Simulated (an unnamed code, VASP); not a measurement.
## BN: VASP beside the unnamed code

File INCAR:

```
SYSTEM = BN
PREC = Accurate
ENCUT = 520
EDIFF = 1E-7
ISMEAR = 0
SIGMA = 0.05
LREAL = .FALSE.
LASPH = .TRUE.
NELM = 100
ALGO = Normal
ISIF = 2
LWAVE = .FALSE.
LCHARG = .TRUE.
LELF = .TRUE.
LVHAR = .TRUE.
NBANDS = 16
```

The input KPOINTS:

```
Automatic mesh
0
G
  12 12 4
  0 0 0
```

POSCAR

```
BN
1.0
    2.4287007079      0.0000000000      0.0000000000
   -1.2143503539      2.1033165112      0.0000000000
    0.0000000000      0.0000000000      6.9815430549
B N
2 2
Direct
    0.3333333333      0.6666666667      0.2500000000
    0.6666666667      0.3333333333      0.7500000000
    0.3333333333      0.6666666667      0.7500000000
    0.6666666667      0.3333333333      0.2500000000
```

Input for the unnamed code:

```yaml
crystal:
  lattice:
    - [2.4287007079, 0.0, 0.0]
    - [-1.2143503539, 2.1033165112, 0.0]
    - [0.0, 0.0, 6.9815430549]
  atoms:
    - { symbol: B, position: [0.3333333333, 0.6666666667, 0.25] }
    - { symbol: B, position: [0.6666666667, 0.3333333333, 0.75] }
    - { symbol: "N", position: [0.3333333333, 0.6666666667, 0.75] }
    - { symbol: "N", position: [0.6666666667, 0.3333333333, 0.25] }
basis:
  ecutwfc: 520.0
kpoints:
  mp_grid: { grid: [12, 12, 4] }
hamiltonian:
  xc: lda
  pseudopotentials: { kind: paw, paw: { folder: soft_1 } }
scf:
  occupations: { method: gaussian, width: 0.05 }
output:
  forces: true
  stress: true
  eigenvalues: true
```

Alike in both runs: task single point; functional LDA; k mesh 12 × 12 × 4; occupations gaussian, width 0.05 eV; no spin polarisation.

```csv
,VASP,unnamed code
version,VASP 6.6.1,unnamed code
potentials or method,"VASP PAW LDA potentials, release 64 (B, N), cutoff 520 eV","scalar-relativistic, plane waves, PAW"
valence electrons in the cell,16,16
```

The unnamed code gave:

- gap on the k mesh at the Fermi level (eV): 4.31
- least direct gap on the mesh (eV): 4.74
- pressure (GPa): 18.6
- traceless stress, the component that is largest in VASP (GPa): -19.83

Q: Estimate VASP's values.

A: gap on the k mesh at the Fermi level (eV): 4.29; least direct gap on the mesh (eV): 4.73; pressure (GPa): 19.2; traceless stress, the component that is largest in VASP (GPa): -20.62.

LDA's correlation is that of Perdew and Zunger in VASP and of Perdew and Wang (1992) in the unnamed code.

Run times:

|  | VASP | unnamed code |
| --- | --- | --- |
| wall time | not given | 1.5 s |
| run on | 1 core | 1 thread |
| processor | Intel Xeon 8259CL | Intel Xeon 6975P-C (Granite Rapids) |
| launch command | `mpirun -np 1 vasp_std > vasp.out` | `dft run input.yaml --threads 1 --pin off --max-ram 2048MiB --backend cpu --events-out ev --progress --plain --runs-dir out` |

Each time is that of a single run on a shared host, so it is rough. A time includes anything else that the run computed. The unnamed code was a development build. These times show the scale of the cost.
